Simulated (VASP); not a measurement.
# Cr (P6/mmm) in VASP: single point with revPBE

Aim: the single point of Cr with revPBE.

Program: VASP 6.6.1. These are calculated values, not measurements. Logs are shortened: lines on timing, memory, paths and dates and some standing lists are left out, and cuts for length are marked.

## Step 1: The cell of the first run

The structure is hexagonal, space group P6/mmm (No. 191). The conventional cell has a = 4.076 Å, b = 4.076 Å, c = 2.208 Å, α = 90.00°, β = 90.00°, γ = 120.00°. Cr (site symmetry 6/mmm) has 14 Cr at 2.21 to 2.60 Å within 2.9 Å. Cr (site symmetry -6m2) has 11 Cr at 2.21 to 2.60 Å within 2.9 Å.

This isn't the form of Cr at room conditions, which is bcc.

## Step 2: Single point, revPBE (10.59 Å³/atom)

Contents of INCAR:

```
ALGO     = Normal         # electronic algorithm
EDIFF    = 1E-6           # SCF threshold, eV
ENCUT    = 700            # plane-wave cutoff, eV
GGA      = RE             # functional
GGA_COMPAT= False        
ISIF     = 2              # what is computed and relaxed
ISMEAR   = -1             # smearing method
LASPH    = True           # aspherical terms in the spheres
LCHARG   = True           # write CHGCAR
LELF     = True           # ELF
LREAL    = False          # projectors in reciprocal space
LVHAR    = True         
LWAVE    = False          # write WAVECAR
NBANDS   = 28             # bands
NELM     = 120            # most SCF steps
PREC     = Accurate       # precision mode
SIGMA    = 0.1            # smearing width, eV
```

Contents of KPOINTS:

```
k-points
0
Gamma
  10 10 15
```

Contents of POSCAR:

```
Cr
1.0
    4.0764387687      0.0000000000      0.0000000000
   -2.0382193843      3.5302995306      0.0000000000
    0.0000000000      0.0000000000      2.2079866997
Cr
3
Direct
    0.0000000000      1.0000000000      0.0000000000
    0.3333333333      0.6666666667      0.5000000000
    0.6666666667      0.3333333333      0.5000000000
```

Potentials or basis: VASP PAW PBE potentials, release 64 (Cr_sv).

Run with:

```sh
> cat potpaw_PBE.64/Cr_sv/POTCAR > POTCAR
> mpirun -np 1 vasp_std > vasp.out
```

OUTCAR:

```text
EDIFF = 1E-6
   ENCUT = 700
   GGA = RE
   ISIF = 2
   ISMEAR = -1
   LASPH = True
   LREAL = False
   NELM = 120
   PREC = Accurate

 ion  position               nearest neighbor table
   1  0.000  0.000  0.000-   2 2.60   3 2.60   2 2.60   3 2.60   2 2.60   2 2.60   3 2.60   3 2.60
                             3 2.60   3 2.60   2 2.60   2 2.60
   2  0.333  0.667  0.500-   3 2.35   3 2.35   3 2.35   1 2.60   1 2.60   1 2.60   1 2.60   1 2.60
                             1 2.60
   3  0.667  0.333  0.500-   2 2.35   2 2.35   2 2.35   1 2.60   1 2.60   1 2.60   1 2.60   1 2.60
                             1 2.60

  LATTYP: Found a hexagonal cell.
 ALAT       =     4.0764387687
 C/A-ratio  =     0.5416459868

  Lattice vectors:

 A1 = (   4.0764387687,   0.0000000000,   0.0000000000)
 A2 = (  -2.0382193843,   3.5302995306,   0.0000000000)
 A3 = (   0.0000000000,   0.0000000000,   2.2079866997)

Analysis of symmetry for initial positions (statically):
=====================================================================
 Subroutine PRICEL returns:
 Original cell was already a primitive cell.

 Routine SETGRP: Setting up the symmetry group for a
 hexagonal supercell.

 Subroutine GETGRP returns: Found 24 space group operations
 (whereof 24 operations were pure point group operations)
 out of a pool of 24 trial point group operations.

The static configuration has the point symmetry D_6h.

Analysis of symmetry for dynamics (positions and initial velocities):
=====================================================================
 Subroutine PRICEL returns:
 Original cell was already a primitive cell.

 Routine SETGRP: Setting up the symmetry group for a
 hexagonal supercell.

 Subroutine GETGRP returns: Found 24 space group operations
 (whereof 24 operations were pure point group operations)
 out of a pool of 24 trial point group operations.

The dynamic configuration has the point symmetry D_6h.

 Subroutine INISYM returns: Found 24 space group operations
 (whereof 24 operations are pure point group operations),
 and found     1 'primitive' translations

----------------------------------------------------------------------------------------

                                     Primitive cell

  volume of cell :      31.7752

  direct lattice vectors                    reciprocal lattice vectors
     4.076438769  0.000000000  0.000000000     0.245312160  0.141631042  0.000000000
    -2.038219384  3.530299531  0.000000000     0.000000000  0.283262083  0.000000000
     0.000000000  0.000000000  2.207986700     0.000000000  0.000000000  0.452901279

  length of vectors
     4.076438769  4.076438769  2.207986700     0.283262083  0.283262083  0.452901279

  position of ions in fractional coordinates (direct lattice)
     0.000000000  0.000000000  0.000000000
     0.333333333  0.666666667  0.500000000
     0.666666667  0.333333333  0.500000000

  ion indices of the primitive-cell ions
   primitive index   ion index
                 1           1
                 2           2
                 3           3

----------------------------------------------------------------------------------------

 KPOINTS: k-points

Automatic generation of k-mesh.
 Grid dimensions read from file:
 generate k-points for:   10   10   15

 Generating k-lattice:

  Cartesian coordinates                     Fractional coordinates (reciprocal lattice)
     0.024531216  0.014163104  0.000000000     0.100000000  0.000000000  0.000000000
     0.000000000  0.028326208  0.000000000     0.000000000  0.100000000  0.000000000
     0.000000000  0.000000000  0.030193419     0.000000000  0.000000000  0.066666667

  Length of vectors
     0.028326208  0.028326208  0.030193419

  Shift w.r.t. Gamma in fractional coordinates (k-lattice)
     0.000000000  0.000000000  0.000000000

 Subroutine IBZKPT returns following result:
 ===========================================

 Found    112 irreducible k-points:

 Following reciprocal coordinates:
            Coordinates               Weight
  0.000000  0.000000  0.000000      1.000000
  0.100000  0.000000  0.000000      6.000000
  0.200000  0.000000  0.000000      6.000000
  0.300000  0.000000  0.000000      6.000000
  0.400000  0.000000  0.000000      6.000000
  0.500000 -0.000000  0.000000      3.000000
[... 16 lines left out ...]
  0.300000  0.100000  0.066667     24.000000
  0.400000  0.100000  0.066667     24.000000
 [... further k-points ...]
   k-points           NKPTS =    112   k-points in BZ     NKDIM =    112   number of bands    NBANDS=     28
   number of dos      NEDOS =    301   number of ions     NIONS =      3
   total plane-waves  NPLWV =  25920
   dimension x,y,z NGX =    36 NGY =   36 NGZ =   20
   dimension x,y,z NGXF=    72 NGYF=   72 NGZF=   40
   ions per type =               3
   NGX,Y,Z   is equivalent  to a cutoff of  14.68, 14.68, 15.06 a.u.
   NGXF,Y,Z  is equivalent  to a cutoff of  29.36, 29.36, 30.12 a.u.
 SYSTEM =  unknown system
   PREC   = accura    normal or accurate (medium, high low for compatibility)
   ISTART =      0    job   : 0-new  1-cont  2-samecut
   ICHARG =      2    charge: 1-file 2-atom 10-const
   ISPIN  =      1    spin polarized calculation?
   LNONCOLLINEAR =      F non collinear calculations
   LSORBIT =      F    spin-orbit coupling
   LASPH  =      T    aspherical Exc in radial PAW
   ENCUT  =  700.0 eV  51.45 Ry    7.17 a.u.   8.79  8.79  4.76*2*pi/ulx,y,z
   NELM   =    120;   NELMIN=  2; NELMDL= -5     # of ELM steps
   EDIFF  = 0.1E-05   stopping-criterion for ELM
   LREAL  =      F    real-space projection
   EDIFFG = 0.1E-04   stopping-criterion for IOM
   NSW    =      0    number of steps for IOM
   IBRION =     -1    ionic relax: 0-MD 1-quasi-New 2-CG
   NFREE  =      0    steps in history (QN), initial steepest desc. (CG)
   ISIF   =      2    stress and relaxation
   ISYM   =      2    0-nonsym 1-usesym 2-fastsym
   POTIM  = 0.5000    time-step for ionic-motion
   TEBEG  =    0.0;   TEEND  =   0.0 temperature during run
   PSTRESS=    0.0 pullay stress
   NELECT =      42.0000    total number of electrons
   NUPDOWN=      -1.0000    fix difference up-down
   EMIN   =  10.00;   EMAX   =-10.00  energy-range for DOS
   EFERMI =   0.00;   METHOD = LEGACY
   ISMEAR =    -1;   SIGMA  =   0.10  broadening in eV -4-tet -1-fermi 0-gaus
   EFERMI_NEDOS =   21; number of points for ismear=-14 and -15
   IALGO  =     38    algorithm
   IMIX   =      4    mixing-type and parameters
     AMIX     =   0.40;   BMIX     =  1.00
     AMIX_MAG =   1.60;   BMIX_MAG =  1.00
  volume/ion in A,a.u.               =      10.59        71.48
  Fermi-wavevector in a.u.,A,eV,Ry     =   1.796642  3.395162 43.918566  3.227924
  Thomas-Fermi vector in A             =   2.858148
   LORBIT       =      0    0 simple, 1 ext, 2 COOP (PROOUT), +10 PAW based schemes
   GGA     = RE    functional components
   LHFCALC =     F    Hartree Fock is set to
   AEXX    =    0.0000 exact exchange contribution
   IVDW    =     0    specifies the selected vdW correction
   LEPSILON=     F    determine dielectric tensor
   LRPA    =     F    only Hartree local field effects (RPA)
 non-spin polarized calculation
  energy-cutoff  :      700.00
  volume of cell :       31.78
 maximum number of plane-waves:      1360
 NGX is ok and might be reduce to    36

 number of electron      41.9999980 magnetization

 Free energy of the ion-electron system (eV)
  ---------------------------------------------------
  ext. energy  EPLUGINS =         0.00000000
  ---------------------------------------------------
  free energy    TOTEN  =       -26.19015542 eV

  energy without entropy =      -26.04849634  energy(sigma->0) =      -26.11932588

 E-fermi :  15.5501     XC(G=0): -14.1441

 val. band max:       15.5480654274   @ k =   0.3000   0.2000   0.3333
 cond. band min:      15.5528613346   @ k =   0.3000   0.2000   0.2667
 fundamental gap:      0.0047959072
 Fermi energy:        15.5500968728

 k-point     1 :       0.0000    0.0000    0.0000
  band No.  band energies     occupation
      1     -56.3518      2.00000
      2     -56.1413      2.00000
      3     -56.0143      2.00000
      4     -27.7080      2.00000
      5     -27.7080      2.00000
      6     -27.6308      2.00000
[... 20 lines left out ...]
     27      18.6291      0.00000
     28      18.6291      0.00000

 k-point     2 :       0.1000    0.0000    0.0000
  band No.  band energies     occupation
      1     -56.3449      2.00000
      2     -56.1433      2.00000
      3     -56.0194      2.00000
      4     -27.7813      2.00000
      5     -27.7641      2.00000
      6     -27.5510      2.00000
[... 20 lines left out ...]
     27      18.5417      0.00000
     28      18.6140      0.00000

 k-point     3 :       0.2000    0.0000    0.0000
  band No.  band energies     occupation
      1     -56.3256      2.00000
      2     -56.1488      2.00000
      3     -56.0338      2.00000
      4     -27.8694      2.00000
      5     -27.7972      2.00000
      6     -27.4443      2.00000
[... 20 lines left out ...]
     27      18.3011      0.00000
     28      18.5679      0.00000

 k-point     4 :       0.3000    0.0000    0.0000
  band No.  band energies     occupation
      1     -56.2980      2.00000
      2     -56.1565      2.00000
      3     -56.0547      2.00000
      4     -27.9389      2.00000
      5     -27.7717      2.00000
      6     -27.3464      2.00000
[... 578 lines left out ...]
     27      17.9219      0.00000
     28      18.3889      0.00000

 k-point    23 :       0.3000    0.1000    0.0667
  band No.  band energies     occupation
      1     -56.2672      2.00000
      2     -56.1483      2.00000
      3     -56.0576      2.00000
      4     -27.9279      2.00000
      5     -27.7486      2.00000
      6     -27.3653      2.00000
[... 20 lines left out ...]
     27      17.9848      0.00000
     28      18.2874      0.00000

 k-point    24 :       0.4000    0.1000    0.0667
  band No.  band energies     occupation
      1     -56.2463      2.00000
      2     -56.1525      2.00000
      3     -56.0748      2.00000
      4     -27.9546      2.00000
      5     -27.6413      2.00000
      6     -27.4981      2.00000
[... 20 lines left out ...]
     27      18.1388      0.00000
     28      18.2616      0.00000

 [... further k-points ...]

------------------------ aborting loop because EDIFF is reached ----------------------------------------

  FORCE on cell =-STRESS in cart. coord.  units (eV):
  Direction    XX          YY          ZZ          XY          YZ          ZX
  --------------------------------------------------------------------------------------
  -------------------------------------------------------------------------------------
  Total        7.0506090      7.0506090      7.6373885      0.0000000      0.0000000     -0.0000000
  in kB      355.5071006    355.5071006    385.0938083      0.0000000      0.0000000     -0.0000000
  external PRESSURE =     365.3693365 kB  Pullay stress =       0.0000000 kB

 VOLUME and BASIS-vectors are now :
 -----------------------------------------------------------------------------
  energy-cutoff  :      700.00
  volume of cell :       31.78
      direct lattice vectors                 reciprocal lattice vectors
     4.076438769  0.000000000  0.000000000     0.245312160  0.141631042  0.000000000
    -2.038219384  3.530299531  0.000000000     0.000000000  0.283262083  0.000000000
     0.000000000  0.000000000  2.207986700     0.000000000  0.000000000  0.452901279

 POSITION                                       TOTAL-FORCE (eV/Angst)
 -----------------------------------------------------------------------------------
      0.00000      0.00000      0.00000        -0.000000      0.000000     -0.000000
     -0.00000      2.35353      1.10399         0.000000      0.000000      0.000000
      2.03822      1.17677      1.10399        -0.000000     -0.000000     -0.000000
 -----------------------------------------------------------------------------------
    total drift:                                0.000000      0.000000     -0.000000

  FREE ENERGIE OF THE ION-ELECTRON SYSTEM (eV)
  ---------------------------------------------------
  free  energy   TOTEN  =       -26.1901554220 eV

  energy  without entropy=      -26.0484963399  energy(sigma->0) =      -26.11932588
```

It took 3 min on 1 thread of Intel Xeon Platinum 8259CL at 2.50GHz (Skylake/Cascade Lake), shared host; peak memory 0.24 GiB.

What came out:

| Property | Result |
| --- | --- |
| Free energy | -26.1902 eV |
| Pressure | 36.5 GPa |
| Band gap on the k mesh | zero (bands 21 and 22 overlap by 1.00 eV) |

Stress tensor (GPa, compression positive):
```
35.55  0.00  0.00
 0.00 35.55  0.00
 0.00  0.00 38.51
```

Levels at points of the mesh, in eV from the Fermi level:
```csv
k point,band 19,band 20,band 21,band 22,band 23,band 24
"(0.00, 0.00, 0.00)",-2.34,-2.08,-0.40,-0.40,1.50,1.50
"(0.50, 0.00, 0.00)",-2.05,-1.92,0.60,0.83,1.59,1.66
```

Caveat: the cell stands under pressure; the PAW data sets were made with another functional, which shifts forces and pressure a little; the run has no spin polarisation.
